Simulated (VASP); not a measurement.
## HgTe: single point with PBE

The system is HgTe.

```
CELL_PARAMETERS angstrom
0.00000 2.98174 2.98174
3.22350 -0.24176 3.22350
3.22350 3.22350 -0.24176
ATOMIC_POSITIONS crystal
Hg 0.00000 0.00000 0.00000
Te 0.75000 0.75000 0.75000
```

This cell differs from its parent crystal: strain -0.1500 x Voigt [0, 0, 0, 1, 0, 0].

```json
{
 "Program": "VASP 6.6.1",
 "Task": "single point",
 "Functional": "PBE",
 "Potentials or basis": "VASP PAW PBE potentials, release 64 (Hg, Te)",
 "Cutoff": "520 eV",
 "k mesh": "14 × 14 × 14",
 "Occupations": "gaussian, width 0.15 eV",
 "Spin": "no spin polarisation"
}
```

The pressure is 6.1 GPa. The largest force is 1.143 eV/Å.

Forces on the atoms (eV/Å):
```
Hg   1.143  0.000  0.000
Te  -1.143  0.000  0.000
```

Stress tensor (GPa, compression positive):
```
5.80 0.00 0.00
0.00 6.22 7.03
0.00 7.03 6.22
```

Levels at points of the mesh, in eV from the Fermi level:
```csv
k point,band 5,band 6,band 7,band 8,band 9,band 10,band 11,band 12,band 13,band 14
"(0.00, 0.00, 0.00)",-7.26,-7.24,-1.40,-0.52,-0.13,-0.01,3.14,4.08,4.83,6.36
"(0.50, 0.00, 0.00)",-7.23,-6.93,-5.92,-1.62,-1.57,0.06,4.17,4.88,6.50,7.87
"(0.00, 0.50, 0.00)",-7.22,-6.96,-5.80,-1.17,-0.88,0.76,4.59,5.45,6.34,7.57
"(0.50, 0.50, 0.00)",-7.21,-6.77,-5.84,-2.63,-2.58,1.54,2.16,7.04,8.11,9.50
"(0.00, 0.50, 0.50)",-7.18,-6.77,-5.80,-3.21,-1.91,1.13,2.78,7.97,8.54,8.79
```

Run time: 2.4 min on 1 thread of Intel(R) Xeon(R) 6975P-C (Granite Rapids) (shared host), peak memory 0.57 GiB.

Caveat: the cell differs from its parent crystal (strain -0.1500 x Voigt [0, 0, 0, 1, 0, 0]); the cell stands under pressure; spin-orbit coupling is left out, which moves the levels of the heavy elements; forces of over 1 eV/Å act on the atoms, so gaps and moduli don't describe the material at rest.
